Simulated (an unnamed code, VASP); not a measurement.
# Two plane-wave programs on Mo

```xyz
11
Lattice="4.4700 0.0000 0.0000 0.0000 2.7373 0.0000 0.0000 0.0000 28.9038" Properties=species:S:1:pos:R:3 pbc="T T T"
Mo    0.0000   -0.0515    8.1983
Mo    2.2350    0.8749    9.2702
Mo    4.4700    1.8548   10.5722
Mo    2.2350    0.0075   11.8608
Mo    4.4700    0.9093   13.1836
Mo    2.2350    1.8249   14.4519
Mo    0.0000    0.0031   15.7202
Mo    2.2350    0.9050   17.0430
Mo    4.4700    1.7949   18.3316
Mo    2.2350    0.0375   19.6336
Mo    0.0000    0.9639   20.7055
```

Alike in both runs: functional PBE; k mesh 8 × 12 × 1; no spin polarisation.

The unnamed code relaxed the structure, and its values are those at the end. VASP's run is a single point on that final structure, the one shown.

```csv
,VASP,unnamed code
version,VASP 6.6.1,unnamed code
potentials or method,"VASP PAW PBE potentials, release 64 (Mo_sv)","plane-wave PAW, scalar-relativistic"
plane-wave cutoff (eV),520,420
occupations,"methfessel-paxton of order 1, width 0.1 eV","cold, width 0.1 eV"
valence electrons in the cell,154,154
```

The unnamed code gave:

```
rms of the force components (eV/Å)         : 0.001
work function, face that differs most (eV) : 4.11
```

Q: Estimate VASP's values.

A: rms of the force components (eV/Å): 0.013; work function, face that differs most (eV): 4.10.

How long it took:

|  | unnamed code | VASP |
| --- | --- | --- |
| wall time | 33 s | not given |
| run on | 4 threads | 4 cores (one MPI rank each) |
| processor | AMD EPYC 9R45 (Zen 5) | Intel Xeon 6975P-C (Granite Rapids) |
| launch command | `dft run input.yaml --threads 4 --pin off --max-ram 10240MiB --backend cpu --events-out ev --progress --plain --runs-dir out` | `mpirun -np 4 vasp_std > vasp.out` |

Each time is that of a single run on a shared host, so it is rough. The unnamed code's time covers its whole relaxation, of 6 steps. The unnamed code was a development build. These times show the scale of the cost.
